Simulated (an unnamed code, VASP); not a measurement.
## P: VASP beside the unnamed code

Contents of POSCAR:

```
P
1.0
    3.0374481410      0.0000000000      0.0000000000
    0.0000000000     32.2427536658      0.0000000000
    0.0000000000      0.0000000000      4.6320847100
P
4
Direct
    0.0000000000      0.9702614300      0.5921507200
    0.0000000000      0.0297385700      0.4078492800
    0.5000000000      0.0297385700      0.0921507200
    0.5000000000      0.9702614300      0.9078492800
```

Contents of INCAR.step1:

```
PREC = Accurate
ENCUT = 520
ISMEAR = 0
SIGMA = 0.05
LREAL = F
LASPH = T
NELM = 80
NBANDS = 18
GGA = PE
ALGO = Normal
EDIFF = 1E-4
LWAVE = T
LCHARG = F
```

Contents of INCAR.step2:

```
PREC = Accurate
ENCUT = 520
EDIFF = 1E-6
ISMEAR = 0
SIGMA = 0.05
LREAL = F
LASPH = T
NELM = 80
ALGO = Normal
ISIF = 2
LWAVE = F
LCHARG = F
METAGGA = R2SCAN
LMIXTAU = T
NBANDS = 18
ISTART = 1
```

The input KPOINTS:

```
regular mesh
0
Gamma
  8 1 6
```

Input for the unnamed code:

```yaml
crystal:
  lattice:
    - [3.037448141, 0.0, 0.0]
    - [0.0, 32.2427536658, 0.0]
    - [0.0, 0.0, 4.63208471]
  atoms:
    - { symbol: P, position: [0.0, 0.97026143, 0.59215072] }
    - { symbol: P, position: [0.0, 0.02973857, 0.40784928] }
    - { symbol: P, position: [0.5, 0.02973857, 0.09215072] }
    - { symbol: P, position: [0.5, 0.97026143, 0.90784928] }
basis:
  ecutwfc: 500
kpoints:
  mp_grid: { grid: [8, 1, 6] }
hamiltonian:
  xc: r2scan
scf:
  occupations: { method: gaussian, width: 0.05 }
output:
  forces: true
  stress: true
  eigenvalues: true
```

Change from the starting cell: strain -0.0750 x Voigt [1, 1, 0, 0, 0, 0], atoms carried along.

Alike in both runs: task single point; functional r2SCAN; k mesh 8 × 1 × 6; occupations gaussian, width 0.05 eV; no spin polarisation.

|  | VASP | unnamed code |
| --- | --- | --- |
| version | VASP 6.6.1 | unnamed code |
| potentials or method | VASP PAW PBE potentials, release 64 (P) | scalar-relativistic, plane waves, PAW |
| plane-wave cutoff (eV) | 520 | 500 |
| valence electrons in the cell | 20 | 20 |

The unnamed code gave:

- gap on the k mesh at the Fermi level (eV): 1.18
- least direct gap on the mesh (eV): 1.41
- rms of the force components (eV/Å): 1.071

Question: Estimate VASP's values.

Answer: gap on the k mesh at the Fermi level (eV): 1.22; least direct gap on the mesh (eV): 1.45; rms of the force components (eV/Å): 1.008.

VASP's potentials were made for PBE, not for r2SCAN. Atom by atom the forces differ by 0.083 eV/Å (rms over components). The functional is the same, so the differences come from potentials, cutoffs and numerics.

How long it took:

- unnamed code: 21 s of wall time on 1 thread of an Arm Neoverse V2, started by `dft run input.yaml --threads 1 --pin off --max-ram 2560MiB --backend cpu --events-out ev --progress --plain --runs-dir out`.

Each time is that of a single run on a shared host, so it is rough. A run may also have computed things that aren't shown. The unnamed code was a development build. These times show the scale of the cost.
